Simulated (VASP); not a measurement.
Wanted: the native input for a VASP 6.6.1 run.

* Task: single point
* Functional: PBEsol
* Potentials or basis: VASP PAW PBE potentials, release 64 (Os)
* Cutoff: 520 eV
* k mesh: 18 × 18 × 12
* Occupations: gaussian, width 0.15 eV
* Spin: no spin polarisation
* Dipole correction: no
* Further INCAR settings: ALGO = Fast; EDIFF = 1e-06; NBANDS = 15

The structure of Os lies in POSCAR:

```
Os
1.0
    2.7340999755      0.0000000000      0.0000000000
   -1.3670499878      2.3678000353      0.0000000000
    0.0000000000      0.0000000000      4.3197000000
Os
2
Direct
    0.2967582260      0.6666666667      0.2500000000
    0.6666666667      0.3333333333      0.7500000000
```

This cell differs from its parent crystal: atom 1 (Os) moved by (-0.100, +0.000) A along x and z.

These files were run (other wordings do the same):

INCAR

```
PREC = Accurate
ENCUT = 520
EDIFF = 1E-6
ISMEAR = 0
SIGMA = 0.15
LREAL = F
LASPH = T
NELM = 80
ALGO = Fast
ISIF = 2
LWAVE = F
LCHARG = F
GGA = PS
NBANDS = 15
```

KPOINTS

```
Automatic mesh
0
Gamma
  18 18 12
```

Potentials or basis: VASP PAW PBE potentials, release 64 (Os).

Command:

```sh
$ cat potpaw_PBE.64/Os/POTCAR > POTCAR
$ mpirun -np 1 vasp_std > vasp.out
```

It gave:

```json
{
  "Pressure": "-1.8 GPa",
  "Largest force": "0.953 eV/Å",
  "Band gap on the k mesh": "zero (bands 8 and 9 overlap by 4.00 eV)"
}
```

Caveat: the cell differs from its parent crystal (atom 1 (Os) moved by (-0.100, +0.000) A along x and z); the PAW data sets were made with another functional, which shifts forces and pressure a little; spin-orbit coupling is left out, which moves the levels of the heavy elements.

Run time: 5.3 min on 1 thread of Oxide Virtual Turin-like Processor, with other jobs on the host, peak memory 0.46 GiB.
